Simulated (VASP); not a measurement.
Set up this calculation in VASP 6.6.1, as the native input.

| Property | Result |
| --- | --- |
| Task | single point |
| Functional | PBE |
| Potentials or basis | VASP PAW PBE potentials, release 64 (Ga_d, Si, S) |
| Cutoff | 500 eV |
| k mesh | 4 × 4 × 4 |
| Occupations | gaussian, width 0.15 eV |
| Spin | no spin polarisation |
| Dipole correction | no |
| Further INCAR settings | ALGO = Normal; EDIFF = 1e-06; NBANDS = 26 |

The structure of Ga2SiS lies in POSCAR:

```
Ga2SiS
1.0
    0.0000000000      2.5923473174      4.8463549021
    2.8346726916      0.0000000000      4.8463549021
    2.8346726916      2.5923473174      0.0000000000
Ga Si S
2 1 1
Direct
    0.0000000000      0.5000000000      0.0000000000
    0.5000000000      0.0000000000      0.5000000000
    0.0000000000      0.0000000000      0.0000000000
    0.5000000000      0.5000000000      0.5000000000
```

The cell was generated, and may not be a known phase.

The input as run:

INCAR

```
SYSTEM = Ga2SiS
  PREC = Accurate
  ENCUT = 500
  EDIFF = 1E-6
  ISMEAR = 0
  SIGMA = 0.15
  LREAL = .False.
  LASPH = .True.
  NELM = 120
  ALGO = Normal
  ISIF = 2
  LWAVE = .False.
  LCHARG = .True.
  GGA = PE
  LELF = .True.
  LVHAR = .True.
  NBANDS = 26
  GGA_COMPAT = .False.
```

KPOINTS

```
regular mesh
0
Gamma
  4 4 4
  0 0 0
```

Potentials or basis: VASP PAW PBE potentials, release 64 (Ga_d, Si, S).

Command:

```sh
$ cat potpaw_PBE.64/Ga_d/POTCAR potpaw_PBE.64/Si/POTCAR potpaw_PBE.64/S/POTCAR > POTCAR
$ mpirun -np 1 vasp_std > vasp.out
```

Results of the run:

The pressure is 0.3 GPa and the band gap on the k mesh is zero (bands 18 and 19 overlap by 3.23 eV).

Caveat: the k points lie up to 0.44 Å⁻¹ apart, too coarse for converged energies and pressures of a metal.

Wall time 53 s on 1 thread of Intel Xeon 8481C (shared host), peak memory 0.21 GiB.
